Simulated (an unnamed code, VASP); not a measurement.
**One calculation of TaAs, two programs**

INCAR

```
SYSTEM = TaAs
ALGO = Normal
EDIFF = 1E-6
ENCUT = 520
GGA = CA
ISIF = 2
ISMEAR = -1
LASPH = .True.
LCHARG = .False.
LDAU = .True.
LDAUJ = 0 0
LDAUL = 2 -1
LDAUPRINT = 1
LDAUTYPE = 2
LDAUU = 2 0
LMAXMIX = 4
LREAL = .False.
LWAVE = .False.
NBANDS = 24
NELM = 150
PREC = Accurate
SIGMA = 0.05
```

Contents of KPOINTS:

```
k-points
0
Gamma
  11 11 11
  0 0 0
```

POSCAR

```
TaAs
1.0
   -1.7218133622      1.7218133622      5.8679415361
    1.7218133622     -1.7218133622      5.8679415361
    1.7218133622      1.7218133622     -5.8679415361
Ta As
2 2
Direct
    0.4999673000      0.4999673000      0.0000000000
    0.2499673000      0.7499673000      0.5000000000
    0.0826321200      0.0826321200      0.0000000000
    0.8326321200      0.3326321200      0.5000000000
```

File input.yaml:

```yaml
crystal:
  lattice:
    - [-1.7218133622, 1.7218133622, 5.8679415361]
    - [1.7218133622, -1.7218133622, 5.8679415361]
    - [1.7218133622, 1.7218133622, -5.8679415361]
  atoms:
    - { symbol: Ta, position: [0.4999673, 0.4999673, 0.0] }
    - { symbol: Ta, position: [0.2499673, 0.7499673, 0.5] }
    - { symbol: As, position: [0.08263212, 0.08263212, 0.0] }
    - { symbol: As, position: [0.83263212, 0.33263212, 0.5] }
hamiltonian:
  xc: lda
  pseudopotentials: { kind: paw }
  hubbard: { sites: [{ species: Ta, l: d, u_eff: 2.0 }] }
kpoints:
  mp_grid: { grid: [11, 11, 11] }
  band_path:
    path:
      - [[0.0, 0.0, 0.0], [-0.5, 0.5, 0.0], [-0.5, 0.5, -0.0430497462], [-0.2715248731, 0.2715248731, -0.2715248731], [0.0, 0.0, 0.0], [0.5, 0.5, -0.5], [0.2715248731, 0.7284751269, -0.7284751269], [0.0, 0.5, -0.5], [-0.25, 0.75, -0.25], [0.0430497462, 0.9569502538, -0.5], [0.5, 0.5, -0.5]]
      - [[-0.5, 0.5, 0.0], [-0.25, 0.75, -0.25]]
    npoints: 14
scf:
  occupations: { method: fermi_dirac, width: 0.05 }
  n_extra_bands: 10
output:
  forces: true
  stress: true
  eigenvalues: true
  fatbands: false
```

Alike in both runs: functional LDA; k mesh 11 × 11 × 11; occupations fermi-dirac, width 0.05 eV; no spin polarisation; Hubbard terms Ta d U = 2.0 eV.

```csv
,VASP,unnamed code
version,VASP 6.6.1,unnamed code
potentials or method,"VASP PAW LDA potentials, release 64 (Ta_pv, As)",unnamed-code PAW
plane-wave cutoff (eV),520,420
valence electrons in the cell,32,56
task,single point,band structure
```

```csv
,VASP,unnamed code,unnamed code less VASP
gap on the k mesh at the Fermi level (eV),none,none,-
pressure (GPa),-3.5,-6.5,-3.02
"traceless stress, the component that is largest in VASP (GPa)",-0.29,0.07,+0.353
rms of the force components (eV/Å),0.012,0.008,-0.0044
```

LDA's correlation is that of Perdew and Zunger in VASP and of Perdew and Wang (1992) in the unnamed code. The programs project onto different local orbitals, so the same U acts differently, and such runs can settle in different states. Atom by atom the forces differ by 0.004 eV/Å (rms over components). A gap of «none» marks a metal or a gap that the smearing closes. VASP's potentials hold 32 valence electrons a cell and the unnamed code's 56, so a difference there can come from the potentials and not from the codes.

Spin-orbit coupling is off throughout.

How long it took:

- unnamed code: 29 s of wall time on 2 threads of an Arm Neoverse V2, started by `dft run input.yaml --threads 2 --pin off --max-ram 5632MiB --backend cpu --events-out ev --progress --plain --runs-dir out`.

Each run was timed once on a host shared with other jobs, which can slow it. A time includes anything else that the run computed. The unnamed code was a development build. These times show the scale of the cost.
